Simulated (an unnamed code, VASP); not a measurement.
# Two plane-wave programs on Rb2MgGaC6N6

```
CELL_PARAMETERS angstrom
0.00000 5.43675 5.43675
5.43675 0.00000 5.43675
5.43675 5.43675 0.00000
ATOMIC_POSITIONS crystal
Rb 0.25000 0.25000 0.25000
Rb 0.75000 0.75000 0.75000
Mg 0.50000 0.50000 0.50000
Ga 0.00000 0.00000 0.00000
C 0.80517 0.19483 0.19483
C 0.19483 0.80517 0.19483
C 0.19483 0.19483 0.80517
C 0.19483 0.80517 0.80517
C 0.80517 0.19483 0.80517
C 0.80517 0.80517 0.19483
N 0.69687 0.30313 0.30313
N 0.30313 0.69687 0.30313
N 0.30313 0.30313 0.69687
N 0.30313 0.69687 0.69687
N 0.69687 0.30313 0.69687
N 0.69687 0.69687 0.30313
```

Alike in both runs: functional PBE; k mesh 4 × 4 × 4; occupations gaussian, width 0.1 eV; no spin polarisation.

The unnamed code relaxed the structure, and its values are those at the end. VASP's run is a single point on that final structure, the one shown.

```csv
,VASP,unnamed code
version,VASP 6.6.1,unnamed code
potentials or method,"VASP PAW PBE potentials, release 64 (Rb_sv, Mg, Ga_d, C, N)","scalar-relativistic, plane waves, PAW"
plane-wave cutoff (eV),520,420
valence electrons in the cell,87,95
```

```tsv
	VASP	unnamed code	unnamed code less VASP
gap on the k mesh at the Fermi level (eV)	none	none	-
pressure (GPa)	0.5	0.2	-0.30
rms of the force components (eV/Å)	0.170	0.016	-0.1532
```

A gap of «none» marks a metal or a gap that the smearing closes. One of these differences is far larger than is usual between the two programs; its cause wasn't traced. With one functional, cell and mesh, what is left measures potentials, basis and numerics. VASP's potentials hold 87 valence electrons a cell and the unnamed code's 95, so a difference there can come from the potentials and not from the codes.

Noted on VASP's run: the standard files for N, O and F lose accuracy on very short bonds.

How long it took:

- unnamed code: 25 s of wall time on 1 thread of an AMD EPYC 9R45 (Zen 5), started by `dft run input.yaml --threads 1 --pin off --max-ram 2560MiB --backend cpu --events-out ev --progress --plain --runs-dir out`.

Each time is that of a single run on a host shared with other jobs, which can slow it. The unnamed code's time covers its whole relaxation, of 7 steps. The unnamed code was a development build. These times show the scale of the cost.
